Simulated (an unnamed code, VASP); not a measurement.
## Be2Au: VASP beside the unnamed code

Contents of INCAR:

```
PREC = Accurate
ENCUT = 600
EDIFF = 1E-6
ISMEAR = 0
SIGMA = 0.1
LREAL = F
LASPH = T
NELM = 100
ALGO = Fast
ISIF = 3
LWAVE = F
LCHARG = F
GGA = PE
IBRION = 2
NSW = 100
EDIFFG = -0.01
```

Contents of KPOINTS:

```
Automatic mesh
0
Gamma
  12 12 18
```

File POSCAR:

```
Be2Au
1.0
    3.8563827862      0.0000000000      0.0000000000
   -1.9281913931      3.3397254595      0.0000000000
    0.0000000000      0.0000000000      2.6920714606
Be Au
2 1
Direct
    0.3333333333      0.6666666667      0.5000000000
    0.6666666667      0.3333333333      0.5000000000
    0.0000000000      0.0000000000      0.0000000000
```

Input for the unnamed code:

```yaml
crystal:
  lattice:
    - [3.8563827862, 0.0, 0.0]
    - [-1.9281913931, 3.3397254595, 0.0]
    - [0.0, 0.0, 2.6920714606]
  atoms:
    - { symbol: Be, position: [0.3333333333, 0.6666666667, 0.5] }
    - { symbol: Be, position: [0.6666666667, 0.3333333333, 0.5] }
    - { symbol: Au, position: [0.0, 0.0, 0.0] }
basis:
  ecutwfc: 420
kpoints:
  mp_grid: { grid: [12, 12, 18] }
hamiltonian:
  xc: pbe
scf:
  occupations: { method: gaussian, width: 0.1 }
output:
  forces: true
  stress: true
  eigenvalues: true
relax:
  adjacent_minimum: "off"
  f_tol: 0.01
  max_steps: 80
  cell: { stress_tol: 0.05 }
```

Alike in both runs: task relaxation of cell and atoms; functional PBE; k mesh 12 × 12 × 18; occupations gaussian, width 0.1 eV; no spin polarisation.

```csv
,VASP,unnamed code
version,VASP 6.6.1,unnamed code
potentials or method,"VASP PAW PBE potentials, release 64 (Be, Au)","scalar-relativistic, plane waves, PAW"
plane-wave cutoff (eV),600,420
valence electrons in the cell,15,23
```

```csv
,VASP,unnamed code,unnamed code less VASP
"gap on the k mesh at the Fermi level, each at its own relaxed structure (eV)",none,none,-
relaxed volume (Å³/atom),11.56,11.58,+0.013
relaxed length of the cell vector where the two differ most in proportion (Å),2.674,2.676,+0.0022
```

A gap of «none» marks a metal or a gap that the smearing closes. VASP's potentials hold 15 valence electrons a cell and the unnamed code's 23, so a difference there can come from the potentials and not from the codes.

Neither program's run includes spin-orbit coupling.

How long it took:

|  | VASP | unnamed code |
| --- | --- | --- |
| wall time | not given | 23 s |
| run on | 1 core | 1 thread |
| processor | virtual AMD Turin | Intel Xeon Platinum 8488C (Sapphire Rapids) |
| launch command | `mpirun -np 1 vasp_std > vasp.out` | `dft run input.yaml --threads 1 --pin off --max-ram 2560MiB --backend cpu --events-out ev --progress --plain --runs-dir out` |

Each time is that of a single run on a shared host, so it is rough. The unnamed code's time covers its whole relaxation, of 5 steps. The unnamed code was a development build. These times show the scale of the cost.
